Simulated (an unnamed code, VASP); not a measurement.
Two plane-wave programs on MgO

```
Mg O
1.0
     2.98043    0.00000    0.00000
     0.00000    2.98043    0.00000
     0.00000    0.00000   28.64489
Mg O
7 7
Direct
  0.50000 0.50000 0.28007
  0.00000 0.00000 0.35270
  0.50000 0.50000 0.42645
  0.00000 0.00000 0.50000
  0.50000 0.50000 0.57355
  0.00000 0.00000 0.64730
  0.50000 0.50000 0.71993
  0.00000 0.00000 0.27842
  0.50000 0.50000 0.35299
  0.00000 0.00000 0.42641
  0.50000 0.50000 0.50000
  0.00000 0.00000 0.57359
  0.50000 0.50000 0.64701
  0.00000 0.00000 0.72158
```

Alike in both runs: functional PBEsol; k mesh 8 × 8 × 1; occupations gaussian, width 0.05 eV; no spin polarisation.

The unnamed code relaxed the structure, and its values are those at the end. VASP's run is a single point on that final structure, the one shown.

```csv
,VASP,unnamed code
version,VASP 6.6.1,unnamed code
potentials or method,"VASP PAW PBE potentials, release 64 (Mg, O)","plane-wave PAW, scalar-relativistic"
plane-wave cutoff (eV),520,420
valence electrons in the cell,56,112
```

|  | VASP | unnamed code | unnamed code less VASP |
| --- | --- | --- | --- |
| gap on the k mesh at the Fermi level (eV) | 3.72 | 3.74 | +0.016 |
| rms of the force components (eV/Å) | 0.004 | 0.000 | -0.0041 |

VASP's potentials were made for PBE, not for PBEsol, and the unnamed code warns of the same on its side. With one functional, cell and mesh, what is left measures potentials, basis and numerics. VASP's potentials hold 56 valence electrons a cell and the unnamed code's 112, so a difference there can come from the potentials and not from the codes.

How long it took:

- unnamed code: 13 s of wall time on 8 threads of an Arm Neoverse V1, started by `dft run input.yaml --threads 8 --pin off --max-ram 18432MiB --backend cpu --events-out ev --progress --plain --runs-dir out`.

Each run was timed once on a host shared with other jobs, which can slow it. The unnamed code's time covers its whole relaxation, of 4 steps. The unnamed code was a development build.
